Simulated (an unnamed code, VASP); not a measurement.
Si2Ni in VASP and in the unnamed code

The input INCAR:

```
SYSTEM = Si2Ni
PREC = Accurate
ENCUT = 520
EDIFF = 1E-6
ISMEAR = 1
SIGMA = 0.1
LREAL = .False.
LASPH = .True.
NELM = 120
ALGO = Normal
ISIF = 2
LWAVE = .False.
LCHARG = .False.
LDIPOL = .True.
IDIPOL = 3
DIPOL = 0.5 0.5 0.736
GGA = PE
NBANDS = 27
GGA_COMPAT = .False.
NELMDL = -8
```

Contents of KPOINTS:

```
regular mesh
0
Gamma
  9 9 1
  0 0 0
```

POSCAR

```
Si2Ni
1.0
    4.0740338996      0.0000000293      0.0000000000
   -2.0370169751      3.5282168383      0.0000000000
    0.0000000000      0.0000000000     30.4002445688
Si Ni
4 2
Direct
    0.0000000000      1.0000000000      0.6677359259
    0.3333333333      0.6666666667      0.7092394176
    0.6666666667      0.3333333333      0.7642096086
    0.0000000000      1.0000000000      0.8055726797
    0.6666666667      0.3333333333      0.6857095195
    0.3333333333      0.6666666667      0.7849648283
```

Input for the unnamed code:

```yaml
crystal:
  lattice:
    - [4.0740338996, 2.93e-08, 0.0]
    - [-2.0370169751, 3.5282168383, 0.0]
    - [0.0, 0.0, 30.4002445688]
  atoms:
    - { symbol: Si, position: [0.0, 1.0, 0.6677359259] }
    - { symbol: Ni, position: [0.6666666667, 0.3333333333, 0.6857095195] }
    - { symbol: Si, position: [0.3333333333, 0.6666666667, 0.7092394176] }
    - { symbol: Si, position: [0.6666666667, 0.3333333333, 0.7642096086] }
    - { symbol: Ni, position: [0.3333333333, 0.6666666667, 0.7849648283] }
    - { symbol: Si, position: [0.0, 1.0, 0.8055726797] }
basis:
  ecutwfc: 420
kpoints:
  mp_grid: { grid: [9, 9, 1] }
hamiltonian:
  xc: pbe
  pseudopotentials: { kind: paw, paw: { folder: soft_1 } }
scf:
  occupations: { method: methfessel_paxton, width: 0.1 }
  n_extra_bands: 8
  max_iter: 160
output:
  forces: true
  eigenvalues: true
  write_density: true
  write_potential: true
  elf: true
  volumetric_format: npy
efield:
  axis: 3
  dipole_correction: true
```

Alike in both runs: task single point; functional PBE; k mesh 9 × 9 × 1; occupations methfessel-paxton of order 1, width 0.1 eV; no spin polarisation.

|  | VASP | unnamed code |
| --- | --- | --- |
| version | VASP 6.6.1 | unnamed code |
| potentials or method | VASP PAW PBE potentials, release 64 (Si, Ni), cutoff 520 eV | scalar-relativistic, plane waves, PAW |
| valence electrons in the cell | 36 | 52 |

```csv
,VASP,unnamed code,unnamed code less VASP
gap on the k mesh at the Fermi level (eV),none,none,-
rms of the force components (eV/Å),0.160,0.161,+0.0014
```

A gap of «none» marks a metal or a gap that the smearing closes. With one functional, cell and mesh, what is left measures potentials, basis and numerics. VASP's potentials hold 36 valence electrons a cell and the unnamed code's 52, so a difference there can come from the potentials and not from the codes. The unnamed code's warnings: xc potential rough in thin density.

Time and hardware:

|  | VASP | unnamed code |
| --- | --- | --- |
| wall time | not given | 9 s |
| run on | 1 core | 2 threads |
| processor | Intel Xeon Platinum 8259CL (Skylake/Cascade Lake) | AMD EPYC 7R13 (Zen 3) |
| launch command | `mpirun -np 1 vasp_std > vasp.out` | `dft run input.yaml --threads 2 --pin off --max-ram 22528MiB --backend cpu --events-out ev --progress --plain --runs-dir out` |

Each time is that of a single run on a shared host, so it is rough. A time includes anything else that the run computed. The unnamed code was a development build.
